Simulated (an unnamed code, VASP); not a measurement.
# In5Sb: VASP beside the unnamed code

File INCAR:

```
SYSTEM = In5Sb
PREC = Accurate
ENCUT = 600
EDIFF = 1E-6
ISMEAR = 0
SIGMA = 0.1
LREAL = .FALSE.
LASPH = .TRUE.
NELM = 60
ALGO = Normal
ISIF = 3
LWAVE = .FALSE.
LCHARG = .FALSE.
GGA = PE
IBRION = 2
NSW = 90
EDIFFG = -0.04
```

The input KPOINTS:

```
Automatic mesh
0
G
  4 4 4
  0 0 0
```

File POSCAR:

```
In5Sb
1.0
    0.0000000000      4.2159213400      4.2159213400
    4.2159213400      0.0000000000      4.2159213400
    4.2159213400      4.2159213400      0.0000000000
In Sb
5 1
Direct
    0.3752183100      0.8743450600      0.3752183100
    0.3752183100      0.3752183100      0.3752183100
    0.7500000000      0.7500000000      0.7500000000
    0.8743450600      0.3752183100      0.3752183100
    0.3752183100      0.3752183100      0.8743450600
    0.0000000000      0.0000000000      0.0000000000
```

Input for the unnamed code:

```yaml
crystal:
  lattice:
    - [0.0, 4.21592134, 4.21592134]
    - [4.21592134, 0.0, 4.21592134]
    - [4.21592134, 4.21592134, 0.0]
  atoms:
    - { symbol: In, position: [0.37521831, 0.87434506, 0.37521831] }
    - { symbol: In, position: [0.37521831, 0.37521831, 0.37521831] }
    - { symbol: In, position: [0.75, 0.75, 0.75] }
    - { symbol: In, position: [0.87434506, 0.37521831, 0.37521831] }
    - { symbol: In, position: [0.37521831, 0.37521831, 0.87434506] }
    - { symbol: Sb, position: [0.0, 0.0, 0.0] }
basis:
  ecutwfc: 420
kpoints:
  mp_grid: { grid: [4, 4, 4] }
hamiltonian:
  xc: pbe
scf:
  occupations: { method: gaussian, width: 0.1 }
  lower_state_search: "off"
output:
  forces: true
  stress: true
  eigenvalues: true
relax:
  adjacent_minimum: "off"
  f_tol: 0.04
  max_steps: 70
  cell: { stress_tol: 0.4 }
```

Change from the starting cell: species swapped into the CaAu5 type (F-43m, No. 216).

Alike in both runs: task relaxation of cell and atoms; functional PBE; k mesh 4 × 4 × 4; occupations gaussian, width 0.1 eV; no spin polarisation.

```csv
,VASP,unnamed code
version,VASP 6.6.1,unnamed code
potentials or method,"VASP PAW PBE potentials, release 64 (In_d, Sb), cutoff 600 eV","scalar-relativistic, plane waves, PAW"
valence electrons in the cell,70,80
```

VASP gave:

- gap on the k mesh at the Fermi level, each at its own relaxed structure (eV): none
- relaxed volume (Å³/atom): 29.30
- relaxed length of the cell vector where the two differ most in proportion (Å): 6.288

Q: What did the unnamed code give for the same quantities?

A: gap on the k mesh at the Fermi level, each at its own relaxed structure (eV): none; relaxed volume (Å³/atom): 29.23; relaxed length of the cell vector where the two differ most in proportion (Å): 6.283.

A gap of «none» marks a metal or a gap that the smearing closes. VASP's potentials hold 70 valence electrons a cell and the unnamed code's 80, so a difference there can come from the potentials and not from the codes.

Spin-orbit coupling is off throughout. Noted on VASP's run: the volume moved by over 15 %.

How long it took:

|  | VASP | unnamed code |
| --- | --- | --- |
| wall time | not given | 19 s |
| run on | 1 core | 1 thread |
| processor | Intel Xeon 6975P-C (Granite Rapids) | Intel Xeon at 2.7 GHz |
| launch command | `mpirun -np 1 vasp_std > vasp.out` | `dft run input.yaml --threads 1 --pin off --max-ram 2560MiB --backend cpu --events-out ev --progress --plain --runs-dir out` |

Each run was timed once on a host shared with other jobs, which can slow it. The unnamed code's time covers its whole relaxation, of 4 steps. The unnamed code was a development build.
